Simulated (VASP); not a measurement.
Crystal: TaC.

```
Ta C
1.0
     0.00000    2.19296    2.19296
     2.19296    0.00000    2.19296
     2.19296    2.19296    0.00000
Ta C
1 1
Cartesian
  0.0000 0.0000 0.0000
  2.1930 2.1930 2.1930
```

Base run:

```yaml
Program: VASP 6.6.1
Functional: revPBE
Potentials_or_basis: VASP PAW PBE potentials, release 64 (Ta_pv, C)
Cutoff: 600 eV
k_mesh: 10 × 10 × 10
Occupations: fermi-dirac, width 0.05 eV
Spin: no spin polarisation
```

Its results: band gap on the k mesh zero (an odd number of electrons rules out a gap without spin polarisation); pressure 26.3 GPa.

Task: The run is repeated on the same cell with these changes: functional from revPBE to LDA; potentials or basis from VASP PAW PBE potentials, release 64 (Ta_pv, C) to VASP PAW LDA potentials, release 64 (Ta_pv, C). What comes out?

Result: Band gap on the k mesh zero (an odd number of electrons rules out a gap without spin polarisation); pressure 8.9 GPa.

Caveats: the cell stands under pressure; spin-orbit coupling is left out, which moves the levels of the heavy elements; the PAW data sets were made with another functional, which shifts forces and pressure a little (at least some runs).

Wall times with 2 atoms in the input: LDA single point, 12 s; revPBE single point, 12 s. They ran on one MPI rank of Intel Xeon Platinum 8488C (Sapphire Rapids). Launch command: `mpirun -np 1 vasp_std > vasp.out`. The times give a sense of scale, and aren't a controlled comparison. The hosts were shared with other jobs.
